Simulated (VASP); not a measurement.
Te4Mo3, 14 atoms in the cell. The structure is trigonal, space group R-3 (No. 148). The conventional cell has a = 10.030 Å, b = 10.030 Å, c = 11.631 Å, α = 90.00°, β = 90.00°, γ = 120.00°. Within 3.8 Å of Te (site symmetry 3) lie 3 Mo at 2.71 Å and 6 Te at 3.51 to 3.74 Å. Te (site symmetry 1) has 4 Mo at 2.69 to 2.80 Å and 9 Te at 3.51 to 3.98 Å within 4.0 Å. Mo (site symmetry 1) has 6 Mo at 2.66 to 3.82 Å and 5 Te at 2.69 to 2.80 Å within 3.9 Å. 

```yaml
Program: VASP 6.6.1
Task: single point
Functional: LDA
Potentials_or_basis: VASP PAW LDA potentials, release 64 (Te, Mo_sv)
Cutoff: 500 eV
k_mesh: 6 × 6 × 6
Occupations: gaussian, width 0.1 eV
Spin: no spin polarisation
Dipole_correction: no
Further_INCAR_settings: ALGO = Normal; EDIFF = 1e-06; NBANDS = 79
```

Potentials or basis: VASP PAW LDA potentials, release 64 (Te, Mo_sv).

The run is started by

```sh
$ cat potpaw_LDA.64/Te/POTCAR potpaw_LDA.64/Mo_sv/POTCAR > POTCAR
$ mpirun -np 1 vasp_std > vasp.out
```

Hardware: 1 thread of Oxide Virtual Turin-like Processor (shared host).

How long does it take, and how much memory?

It took 24 min on 1 thread of Oxide Virtual Turin-like Processor (shared host), peak memory 0.75 GiB. Counts: scf iterations 15, k points 40.
